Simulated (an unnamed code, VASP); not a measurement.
## Two plane-wave programs on Cu12H

```xyz
13
Lattice="5.0378 0.0000 0.0000 0.0000 5.0378 0.0000 0.0000 0.0000 20.6623" Properties=species:S:1:pos:R:3 pbc="T T T"
Cu    1.2595    1.2595    4.0000
Cu    1.2595    3.7784    4.0000
Cu    3.7784    1.2595    4.0000
Cu    3.7784    3.7784    4.0000
Cu    0.0000    0.0000    5.7811
Cu    0.0000    2.5189    5.7811
Cu    2.5189    0.0000    5.7811
Cu    2.5189    2.5189    5.7811
Cu    1.2595    1.2595    7.5623
Cu    1.2595    3.7784    7.5623
Cu    3.7784    1.2595    7.5623
Cu    3.7784    3.7784    7.5623
H     2.0991    2.5189    9.7623
```

Alike in both runs: task single point; functional PBE; dispersion D3(BJ); k mesh 5 × 5 × 1; occupations gaussian, width 0.1 eV; no spin polarisation.

|  | VASP | unnamed code |
| --- | --- | --- |
| version | VASP 6.6.1 | unnamed code |
| potentials or method | VASP PAW PBE potentials, release 64 (Cu, H) | scalar-relativistic, plane waves, PAW |
| plane-wave cutoff (eV) | 520 | 420 |
| valence electrons in the cell | 133 | 229 |

|  | VASP | unnamed code | unnamed code less VASP |
| --- | --- | --- | --- |
| gap on the k mesh at the Fermi level (eV) | none | none | - |
| rms of the force components (eV/Å) | 0.306 | 0.302 | -0.0041 |

Atom by atom the forces differ by 0.015 eV/Å (rms over components). A gap of «none» marks a metal or a gap that the smearing closes. VASP's potentials hold 133 valence electrons a cell and the unnamed code's 229, so a difference there can come from the potentials and not from the codes.

Cost of the runs:

- unnamed code: 34 s of wall time on 4 threads of an Arm Neoverse V1, started by `dft run input.yaml --threads 4 --pin off --max-ram 12288MiB --backend cpu --events-out ev --progress --plain --runs-dir out`.

Each run was timed once on a host shared with other jobs, which can slow it. A time includes anything else that the run computed. The unnamed code was a development build. These times show the scale of the cost.
